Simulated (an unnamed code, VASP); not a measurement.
**Two plane-wave programs on Hf4C**

```xyz
5
Lattice="4.9957 0.0000 0.0000 -2.4978 4.3264 0.0000 0.0000 0.0000 5.0164" Properties=species:S:1:pos:R:3 pbc="T T T"
Hf    2.4978    0.0000    0.0000
Hf   -1.2489    2.1632    0.0000
Hf    1.2489    2.1632    0.0000
Hf    0.0000    0.0000    0.0000
C     0.0000    0.0000    2.5082
```

Alike in both runs: task relaxation of cell and atoms; functional PBE; k mesh 6 × 6 × 4; occupations gaussian, width 0.1 eV; no spin polarisation.

|  | VASP | unnamed code |
| --- | --- | --- |
| version | VASP 6.6.1 | unnamed code |
| potentials or method | VASP PAW PBE potentials, release 64 (Hf_pv, C) | scalar-relativistic, plane waves, PAW |
| plane-wave cutoff (eV) | 600 | 420 |
| valence electrons in the cell | 44 | 108 |

```tsv
	VASP	unnamed code	unnamed code less VASP
gap on the k mesh at the Fermi level, each at its own relaxed structure (eV)	none	none	-
relaxed volume (Å³/atom)	25.69	25.74	+0.049
relaxed length of the cell vector where the two differ most in proportion (Å)	6.013	6.022	+0.0089
```

A gap of «none» marks a metal or a gap that the smearing closes. VASP's potentials hold 44 valence electrons a cell and the unnamed code's 108, so a difference there can come from the potentials and not from the codes.

Neither program's run includes spin-orbit coupling. Noted on VASP's run: the volume moved by over 15 %.

Run times:

|  | VASP | unnamed code |
| --- | --- | --- |
| wall time | not given | 6.0 min |
| run on | 1 core | 1 thread |
| processor | Intel Xeon 6975P-C (Granite Rapids) | Intel Xeon at 2.5 GHz (Skylake/Cascade Lake) |
| launch command | `mpirun -np 1 vasp_std > vasp.out` | `dft run input.yaml --threads 1 --pin off --max-ram 2560MiB --backend cpu --events-out ev --progress --plain --runs-dir out` |

Each time is that of a single run on a shared host, so it is rough. The unnamed code's time covers its whole relaxation, of 11 steps. The unnamed code was a development build. These times show the scale of the cost.
